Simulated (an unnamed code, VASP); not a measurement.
**Two plane-wave programs on Mg5CdSe6**

```xyz
12
Lattice="4.0341 0.0000 0.0000 -2.0170 3.4936 0.0000 0.0000 0.0000 19.7628" Properties=species:S:1:pos:R:3 pbc="T T T"
Mg    0.0000    0.0000    0.0000
Mg    2.0170    1.1645    3.2938
Mg    0.0000    2.3291    6.5876
Mg    0.0000    0.0000    9.8814
Mg    0.0000    2.3291   16.4690
Cd    2.0170    1.1645   13.1752
Se    0.0000    0.0000    2.4704
Se    2.0170    1.1645    5.7642
Se    0.0000    2.3291    9.0580
Se    0.0000    0.0000   12.3518
Se    2.0170    1.1645   15.6456
Se    0.0000    2.3291   18.9394
```

Alike in both runs: task relaxation of cell and atoms; functional PBE; k mesh 6 × 6 × 1; occupations gaussian, width 0.1 eV; no spin polarisation.

|  | VASP | unnamed code |
| --- | --- | --- |
| version | VASP 6.6.1 | unnamed code |
| potentials or method | VASP PAW PBE potentials, release 64 (Mg, Cd, Se), cutoff 600 eV | scalar-relativistic, plane waves, PAW |
| valence electrons in the cell | 58 | 166 |

VASP gave:

- gap on the k mesh at the Fermi level, each at its own relaxed structure (eV): 1.67
- relaxed volume (Å³/atom): 27.40
- relaxed length of the cell vector where the two differ most in proportion (Å): 20.879

Task: What did the unnamed code give for the same quantities?

Result: gap on the k mesh at the Fermi level, each at its own relaxed structure (eV): 1.70; relaxed volume (Å³/atom): 27.26; relaxed length of the cell vector where the two differ most in proportion (Å): 20.827.

VASP's potentials hold 58 valence electrons a cell and the unnamed code's 166, so a difference there can come from the potentials and not from the codes.

Noted on VASP's run: the volume moved by over 15 %.

Run times:

|  | VASP | unnamed code |
| --- | --- | --- |
| wall time | not given | 139 s |
| run on | 1 core | 1 thread |
| processor | Intel Xeon Platinum 8488C (Sapphire Rapids) | Intel Xeon at 2.5 GHz (Skylake/Cascade Lake) |
| launch command | `mpirun -np 1 vasp_std > vasp.out` | `dft run input.yaml --threads 1 --pin off --max-ram 2560MiB --backend cpu --events-out ev --progress --plain --runs-dir out` |

Each time is that of a single run on a shared host, so it is rough. The unnamed code's time covers its whole relaxation, of 4 steps. The unnamed code was a development build.
